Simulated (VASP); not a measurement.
# Hf8HN8 (a cell with a defect) in VASP: notebook

The runs below take Hf8HN8 (a cell with a defect) through single point, with PBE.

Everything below comes from runs of VASP 6.6.1. Logs are shortened: lines on timing, memory, paths and dates and some standing lists are left out, and cuts for length are marked.

## 1. The cell of the first run

The cell holds a defect, 17 atoms: a = 6.432 Å, b = 6.432 Å, c = 6.432 Å, α = 60.00°, β = 60.00°, γ = 60.00°.

## 2. Single point, PBE

INCAR reads:

```
SYSTEM = Hf8HN8
ALGO = Normal
EDIFF = 1E-6
ENCUT = 520
GGA = PE
ISIF = 2
ISMEAR = 1
LASPH = .TRUE.
LCHARG = .FALSE.
LREAL = Auto
LWAVE = .FALSE.
NBANDS = 74
NELM = 80
PREC = Accurate
SIGMA = 0.1
```

KPOINTS reads:

```
k-points
0
G
  4 4 4
  0 0 0
```

POSCAR reads:

```
Hf8HN8
1.0
    0.0000000000      4.5478633500      4.5478633500
    4.5478633500      0.0000000000      4.5478633500
    4.5478633500      4.5478633500      0.0000000000
Hf N H
8 8 1
Direct
   -0.0010138928     -0.0013353355      0.0036623893
   -0.0010157626     -0.0013369385      0.4987069948
    0.0020027661      0.4993497117     -0.0006633712
   -0.0010463927      0.5037195653      0.4986763883
    0.4996398396      0.0016813693     -0.0006506790
    0.5039851648     -0.0013497550      0.4986945340
    0.4996162828      0.4993441807     -0.0006703592
    0.4996171160      0.4993441614      0.5017364491
    0.2484922315      0.2482000853      0.2551343454
    0.2484961520      0.2482029291      0.7481958712
    0.2728591441      0.7423780777      0.2423919709
    0.2484928113      0.7551350310      0.7481967552
    0.7426738378      0.2725715963      0.2423902024
    0.7554150140      0.2482056449      0.7481992595
    0.7426776747      0.7423748591      0.2423856928
    0.7426731570      0.7423684885      0.7725957296
   -0.1247838938     -0.1250691252      0.3749425130
```

Potentials or basis: VASP PAW PBE potentials, release 64 (Hf_pv, N, H).

Started as:

```
> cat potpaw_PBE.64/Hf_pv/POTCAR potpaw_PBE.64/N/POTCAR potpaw_PBE.64/H/POTCAR > POTCAR
> mpirun -np 1 vasp_std > vasp.out
```

OUTCAR:

```text
SYSTEM = Hf8HN8
   EDIFF = 1E-6
   ENCUT = 520
   GGA = PE
   ISIF = 2
   ISMEAR = 1
   LASPH = .TRUE.
   LREAL = Auto
   NELM = 80
   PREC = Accurate

 ion  position               nearest neighbor table
   1  0.999  0.999  0.004-  17 1.95  12 2.27  14 2.27  10 2.27  15 2.33  11 2.33  13 2.33   4 3.18
                             6 3.18   2 3.18   3 3.22   7 3.22   5 3.22   5 3.22   7 3.22   3 3.22
   2  0.999  0.999  0.499-  17 1.95  12 2.27  14 2.27   9 2.27  11 2.33  16 2.33  13 2.33   4 3.18
                             6 3.18   1 3.18   3 3.22   8 3.22   5 3.22   5 3.22   8 3.22   3 3.22
   3  0.002  0.499  0.999-  16 2.21  15 2.21  13 2.21  12 2.28   9 2.28  10 2.28   7 3.20   8 3.20
                             5 3.20   1 3.22   2 3.22   4 3.22   4 3.22   2 3.22   1 3.22   5 3.23
   4  0.999  0.504  0.499-  17 1.95  14 2.27   9 2.27  10 2.27  11 2.33  15 2.33  16 2.33   6 3.18
                             2 3.18   1 3.18   8 3.22   7 3.22   3 3.22   3 3.22   7 3.22   8 3.22
   5  0.500  0.002  0.999-  16 2.21  15 2.21  11 2.21  10 2.28  14 2.28   9 2.28   8 3.20   7 3.20
                             3 3.20   2 3.22   1 3.22   6 3.22   6 3.22   1 3.22   2 3.22   3 3.23
   6  0.504  0.999  0.499-  17 1.95  12 2.27   9 2.27  10 2.27  15 2.33  16 2.33  13 2.33   4 3.18
                             2 3.18   1 3.18   8 3.22   7 3.22   5 3.22   5 3.22   7 3.22   8 3.22
   7  0.500  0.499  0.999-  16 2.21  11 2.21  13 2.21  12 2.28   9 2.28  14 2.28   8 3.20   3 3.20
                             5 3.20   6 3.22   1 3.22   4 3.22   4 3.22   1 3.22   6 3.22   5 3.23
   8  0.500  0.499  0.502-  15 2.21  11 2.21  13 2.21  12 2.28  14 2.28  10 2.28   7 3.20   3 3.20
                             5 3.20   6 3.22   2 3.22   4 3.22   4 3.22   2 3.22   6 3.22   5 3.23
   9  0.248  0.248  0.255-   2 2.27   6 2.27   4 2.27   7 2.28   3 2.28   5 2.28
  10  0.248  0.248  0.748-   1 2.27   6 2.27   4 2.27   8 2.28   3 2.28   5 2.28
  11  0.273  0.742  0.242-   5 2.21   7 2.21   8 2.21   4 2.33   2 2.33   1 2.33
  12  0.248  0.755  0.748-   1 2.27   2 2.27   6 2.27   8 2.28   7 2.28   3 2.28
  13  0.743  0.273  0.242-   3 2.21   7 2.21   8 2.21   6 2.33   2 2.33   1 2.33
  14  0.755  0.248  0.748-   1 2.27   2 2.27   4 2.27   8 2.28   7 2.28   5 2.28
  15  0.743  0.742  0.242-   5 2.21   3 2.21   8 2.21   4 2.33   6 2.33   1 2.33
  16  0.743  0.742  0.773-   5 2.21   3 2.21   7 2.21   4 2.33   6 2.33   2 2.33
  17  0.875  0.875  0.375-   4 1.95   6 1.95   2 1.95   1 1.95

  LATTYP: Found a face centered cubic cell.
 ALAT       =     9.0957267000

  Lattice vectors:

 A1 = (   0.0000000000,   4.5478633500,   4.5478633500)
 A2 = (   4.5478633500,   0.0000000000,   4.5478633500)
 A3 = (   4.5478633500,   4.5478633500,   0.0000000000)

Analysis of symmetry for initial positions (statically):
=====================================================================
 Subroutine PRICEL returns:
 Original cell was already a primitive cell.

 Routine SETGRP: Setting up the symmetry group for a
 face centered cubic supercell.

 Subroutine GETGRP returns: Found  1 space group operations
 (whereof  1 operations were pure point group operations)
 out of a pool of 48 trial point group operations.

The static configuration has the point symmetry C_1 .

Analysis of symmetry for dynamics (positions and initial velocities):
=====================================================================
 Subroutine PRICEL returns:
 Original cell was already a primitive cell.

 Routine SETGRP: Setting up the symmetry group for a
 face centered cubic supercell.

 Subroutine GETGRP returns: Found  1 space group operations
 (whereof  1 operations were pure point group operations)
 out of a pool of 48 trial point group operations.

The dynamic configuration has the point symmetry C_1 .

 Subroutine INISYM returns: Found  1 space group operations
 (whereof  1 operations are pure point group operations),
 and found     1 'primitive' translations

----------------------------------------------------------------------------------------

                                     Primitive cell

  volume of cell :     188.1275

  direct lattice vectors                    reciprocal lattice vectors
     0.000000000  4.547863350  4.547863350    -0.109941738  0.109941738  0.109941738
     4.547863350  0.000000000  4.547863350     0.109941738 -0.109941738  0.109941738
     4.547863350  4.547863350  0.000000000     0.109941738  0.109941738 -0.109941738

  length of vectors
     6.431650029  6.431650029  6.431650029     0.190424676  0.190424676  0.190424676

  position of ions in fractional coordinates (direct lattice)
     0.998986107  0.998664664  0.003662389
     0.998984237  0.998663061  0.498706995
     0.002002766  0.499349712  0.999336629
     0.998953607  0.503719565  0.498676388
[... 47 lines left out ...]
     0.027485434  0.027485434 -0.027485434     0.000000000  0.000000000  0.250000000

  Length of vectors
     0.047606169  0.047606169  0.047606169

  Shift w.r.t. Gamma in fractional coordinates (k-lattice)
     0.000000000  0.000000000  0.000000000

 Subroutine IBZKPT returns following result:
 ===========================================

 Found     36 irreducible k-points:

 Following reciprocal coordinates:
            Coordinates               Weight
  0.000000  0.000000  0.000000      1.000000
  0.250000  0.000000  0.000000      2.000000
  0.000000  0.250000  0.000000      2.000000
  0.000000  0.000000  0.250000      2.000000
  0.250000  0.250000  0.250000      2.000000
  0.500000  0.000000  0.000000      1.000000
[... 16 lines left out ...]
  0.250000  0.500000  0.500000      2.000000
  0.500000  0.000000  0.250000      2.000000
 [... further k-points ...]
   k-points           NKPTS =     36   k-points in BZ     NKDIM =     36   number of bands    NBANDS=     74
   number of dos      NEDOS =    301   number of ions     NIONS =     17
   total plane-waves  NPLWV = 110592
   dimension x,y,z NGX =    48 NGY =   48 NGZ =   48
   dimension x,y,z NGXF=    96 NGYF=   96 NGZF=   96
   ions per type =               8   8   1
   NGX,Y,Z   is equivalent  to a cutoff of  12.41, 12.41, 12.41 a.u.
   NGXF,Y,Z  is equivalent  to a cutoff of  24.81, 24.81, 24.81 a.u.
 SYSTEM =  Hf8HN8
   PREC   = accura    normal or accurate (medium, high low for compatibility)
   ISTART =      0    job   : 0-new  1-cont  2-samecut
   ICHARG =      2    charge: 1-file 2-atom 10-const
   ISPIN  =      1    spin polarized calculation?
   LNONCOLLINEAR =      F non collinear calculations
   LSORBIT =      F    spin-orbit coupling
   LASPH  =      T    aspherical Exc in radial PAW
   ENCUT  =  520.0 eV  38.22 Ry    6.18 a.u.  11.96 11.96 11.96*2*pi/ulx,y,z
   NELM   =     80;   NELMIN=  2; NELMDL= -5     # of ELM steps
   EDIFF  = 0.1E-05   stopping-criterion for ELM
   LREAL  =      T    real-space projection
   EDIFFG = 0.1E-04   stopping-criterion for IOM
   NSW    =      0    number of steps for IOM
   IBRION =     -1    ionic relax: 0-MD 1-quasi-New 2-CG
   NFREE  =      0    steps in history (QN), initial steepest desc. (CG)
   ISIF   =      2    stress and relaxation
   ISYM   =      2    0-nonsym 1-usesym 2-fastsym
   POTIM  = 0.5000    time-step for ionic-motion
   TEBEG  =    0.0;   TEEND  =   0.0 temperature during run
   PSTRESS=    0.0 pullay stress
   NELECT =     121.0000    total number of electrons
   NUPDOWN=      -1.0000    fix difference up-down
   EMIN   =  10.00;   EMAX   =-10.00  energy-range for DOS
   EFERMI =   0.00;   METHOD = LEGACY
   ISMEAR =     1;   SIGMA  =   0.10  broadening in eV -4-tet -1-fermi 0-gaus
   EFERMI_NEDOS =   21; number of points for ismear=-14 and -15
   IALGO  =     38    algorithm
   IMIX   =      4    mixing-type and parameters
     AMIX     =   0.40;   BMIX     =  1.00
     AMIX_MAG =   1.60;   BMIX_MAG =  1.00
  volume/ion in A,a.u.               =      11.07        74.68
  Fermi-wavevector in a.u.,A,eV,Ry     =   1.413142  2.670452 27.170440  1.996971
  Thomas-Fermi vector in A             =   2.534818
   LORBIT       =      0    0 simple, 1 ext, 2 COOP (PROOUT), +10 PAW based schemes
   GGA     = PE    functional components
   LHFCALC =     F    Hartree Fock is set to
   AEXX    =    0.0000 exact exchange contribution
   IVDW    =     0    specifies the selected vdW correction
   LEPSILON=     F    determine dielectric tensor
   LRPA    =     F    only Hartree local field effects (RPA)
 non-spin polarized calculation
 Methfessel and Paxton  Order N= 1 SIGMA  =   0.10
  energy-cutoff  :      520.00
  volume of cell :      188.13
 maximum number of plane-waves:      5104
   NGX = 23   NGY = 23   NGZ = 23

 number of electron     121.0000006 magnetization

 Free energy of the ion-electron system (eV)
  ---------------------------------------------------
  ext. energy  EPLUGINS =         0.00000000
  ---------------------------------------------------
  free energy    TOTEN  =      -175.74790283 eV

  energy without entropy =     -175.73588612  energy(sigma->0) =     -175.74389726

 E-fermi :   8.2948     XC(G=0): -12.6808

 val. band max:        8.2650247499   @ k =   0.0000   0.0000   0.0000
 cond. band min:       8.2974088310   @ k =   0.2500   0.0000   0.5000
 fundamental gap:      0.0323840811
 Fermi energy:         8.2947623985

 k-point     1 :       0.0000    0.0000    0.0000
  band No.  band energies     occupation
      1     -23.9334      2.00000
      2     -23.8687      2.00000
      3     -23.8687      2.00000
      4     -23.8687      2.00000
      5     -23.7431      2.00000
      6     -23.7161      2.00000
[... 1789 lines left out ...]
     71      11.2709      0.00000
     72      11.4228      0.00000

 [... further k-points ...]

 [bands above 72 left out]

------------------------ aborting loop because EDIFF is reached ----------------------------------------

  FORCE on cell =-STRESS in cart. coord.  units (eV):
  Direction    XX          YY          ZZ          XY          YZ          ZX
  --------------------------------------------------------------------------------------
  -------------------------------------------------------------------------------------
  Total        2.5164605      2.5166029      2.5164353      0.0030961      0.0014883     -0.0019792
  in kB       21.4312985     21.4325110     21.4310839      0.0263678      0.0126746     -0.0168560
  external PRESSURE =      21.4316311 kB  Pullay stress =       0.0000000 kB

 VOLUME and BASIS-vectors are now :
 -----------------------------------------------------------------------------
  energy-cutoff  :      520.00
  volume of cell :      188.13
      direct lattice vectors                 reciprocal lattice vectors
     0.000000000  4.547863350  4.547863350    -0.109941738  0.109941738  0.109941738
     4.547863350  0.000000000  4.547863350     0.109941738 -0.109941738  0.109941738
     4.547863350  4.547863350  0.000000000     0.109941738  0.109941738 -0.109941738

 POSITION                                       TOTAL-FORCE (eV/Angst)
 -----------------------------------------------------------------------------------
      4.55845      4.55991      9.08504        -0.004822     -0.005783      0.005720
      6.80983      6.81130      9.08503         0.005876      0.005047      0.005688
      6.81582      4.55395      2.28008         0.015367     -0.015507     -0.015657
      4.55876      6.81102      6.83395        -0.006048      0.006105     -0.006370
      4.55255      6.81720      2.27994        -0.015375      0.015522     -0.015577
      6.80972      4.56005      6.83378         0.006142     -0.006158     -0.005672
[... 9 lines left out ...]
      6.88985      6.89124      6.75377         0.004584      0.004590     -0.004362
      5.68425      5.68555      7.95943         0.000056     -0.000109      0.000310
 -----------------------------------------------------------------------------------
    total drift:                               -0.000171      0.000034     -0.000689

  FREE ENERGIE OF THE ION-ELECTRON SYSTEM (eV)
  ---------------------------------------------------
  free  energy   TOTEN  =      -175.7479028268 eV

  energy  without entropy=     -175.7358861172  energy(sigma->0) =     -175.74389726
```

Wall time 9.3 min (1 thread of AMD EPYC 9R45 (Zen 5), shared host); peak memory 0.49 GiB.

What came out:

```yaml
Free_energy: -175.7479 eV
Pressure: 2.1 GPa
Largest_force: 0.028 eV/Å
Band_gap_on_the_k_mesh: zero (an odd number of electrons rules out a gap without spin polarisation)
```

Forces in eV/Å, atoms in the order of the input:
```
Hf  -0.005 -0.006  0.006
Hf   0.006  0.005  0.006
Hf   0.015 -0.016 -0.016
Hf  -0.006  0.006 -0.006
Hf  -0.015  0.016 -0.016
Hf   0.006 -0.006 -0.006
Hf   0.016  0.016  0.016
Hf  -0.016 -0.016  0.016
N   -0.012 -0.012  0.012
N    0.012  0.012  0.011
N   -0.005  0.005  0.005
N   -0.012  0.012 -0.012
N    0.005 -0.005  0.005
N    0.012 -0.011 -0.012
N   -0.005 -0.005 -0.005
N    0.005  0.005 -0.004
H    0.000  0.000  0.000
```

Caveat: spin-orbit coupling is left out, which moves the levels of the heavy elements; an odd number of electrons without spin polarisation forces a metal; a magnetic or distorted state may lie lower.

## 3. Single point, PBE

INCAR reads:

```
SYSTEM = Hf8HN8
PREC     = Accurate       ! precision mode
ENCUT    = 520            ! plane-wave cutoff, eV
EDIFF    = 1E-6           ! SCF threshold, eV
ISMEAR   = 1              ! smearing method
SIGMA    = 0.1            ! smearing width, eV
LREAL    = Auto         
LASPH    = .TRUE.         ! aspherical terms in the spheres
NELM     = 100            ! most SCF steps
ALGO     = Normal         ! electronic algorithm
ISIF     = 2              ! what is computed and relaxed
LWAVE    = .FALSE.        ! write WAVECAR
LCHARG   = .FALSE.        ! write CHGCAR
GGA      = PE             ! functional
NBANDS   = 74             ! bands
```

KPOINTS reads:

```
regular mesh
0
G
  4 4 4
  0 0 0
```

POSCAR reads:

```
Hf8HN8
1.0
    0.0000000000      4.5478633500      4.5478633500
    4.5478633500      0.0000000000      4.5478633500
    4.5478633500      4.5478633500      0.0000000000
Hf N H
8 8 1
Direct
    0.0018968248      0.0009724347      0.0009667177
    0.0019228810      0.0009936534      0.4962015844
    0.0018555967      0.4962565553      0.0009859575
   -0.0012371744      0.5004071857      0.5004439063
    0.4970038293      0.0010427974      0.0010089353
    0.5012967243     -0.0022118079      0.5004939297
    0.5013169536      0.5004347811     -0.0021546382
    0.5013365232      0.5004400583      0.5004919508
    0.2582404988      0.2573194069      0.2573541485
    0.2582232380      0.2573375473      0.7271638890
    0.2582589690      0.7270822022      0.2573862515
    0.2455545416      0.7514501288      0.7515378623
    0.7280051631      0.2572942303      0.2573975755
    0.7523435153      0.2447565844      0.7514947651
    0.7523490124      0.7514903674      0.2447403131
    0.7523528604      0.7514768446      0.7514713475
    0.1256240472      0.1248104783      0.1247893695
```

Potentials or basis: VASP PAW PBE potentials, release 64 (Hf_pv, N, H).

Started as:

```
> cat potpaw_PBE.64/Hf_pv/POTCAR potpaw_PBE.64/N/POTCAR potpaw_PBE.64/H/POTCAR > POTCAR
> mpirun -np 1 vasp_std > vasp.out
```

Wall time 8.7 min (1 thread of AMD EPYC 9R45 (Zen 5), shared host); peak memory 0.49 GiB.

The run converged. Its results:

```yaml
Free_energy: -175.7478 eV
Pressure: 2.1 GPa
Largest_force: 0.040 eV/Å
Band_gap_on_the_k_mesh: zero (an odd number of electrons rules out a gap without spin polarisation)
```

Forces on the atoms (eV/Å):
```
Hf   0.001  0.000 -0.002
Hf   0.000 -0.001 -0.003
Hf  -0.001  0.002 -0.001
Hf  -0.023  0.023  0.023
Hf  -0.001  0.002 -0.001
Hf   0.022 -0.022  0.022
Hf   0.023  0.021 -0.023
Hf  -0.022 -0.023 -0.023
N    0.005  0.004  0.006
N   -0.006 -0.006  0.006
N   -0.004  0.002 -0.003
N   -0.005  0.004  0.007
N    0.006 -0.007 -0.003
N    0.003 -0.003  0.003
N    0.004  0.004 -0.004
N   -0.003 -0.003 -0.004
H    0.000  0.001 -0.001
```

Levels at points of the mesh, in eV from the Fermi level:
| k point | band 58 | band 59 | band 60 | band 61 | band 62 | band 63 |
| --- | --- | --- | --- | --- | --- | --- |
| (0.00, 0.00, 0.00) | -2.99 | -2.99 | -0.43 | -0.43 | -0.43 | -0.03 |
| (0.50, 0.00, 0.00) | -0.72 | -0.72 | -0.65 | -0.65 | -0.65 | 0.34 |
| (0.00, 0.50, 0.00) | -0.72 | -0.72 | -0.65 | -0.65 | -0.65 | 0.34 |
| (0.00, 0.00, 0.50) | -0.72 | -0.72 | -0.66 | -0.65 | -0.65 | 0.34 |
| (0.50, 0.50, 0.50) | -0.72 | -0.72 | -0.66 | -0.65 | -0.65 | 0.34 |
| (0.50, 0.50, 0.00) | -2.43 | -0.66 | 0.71 | 1.16 | 1.24 | 1.33 |
| (0.00, 0.50, 0.50) | -2.43 | -0.66 | 0.71 | 1.16 | 1.24 | 1.33 |
| (0.50, 0.00, 0.50) | -2.43 | -0.66 | 0.71 | 1.16 | 1.24 | 1.33 |

Caveat: spin-orbit coupling is left out, which moves the levels of the heavy elements; an odd number of electrons without spin polarisation forces a metal; a magnetic or distorted state may lie lower.

The gap in the log of VASP goes by the Fermi energy; the results here count the filled bands.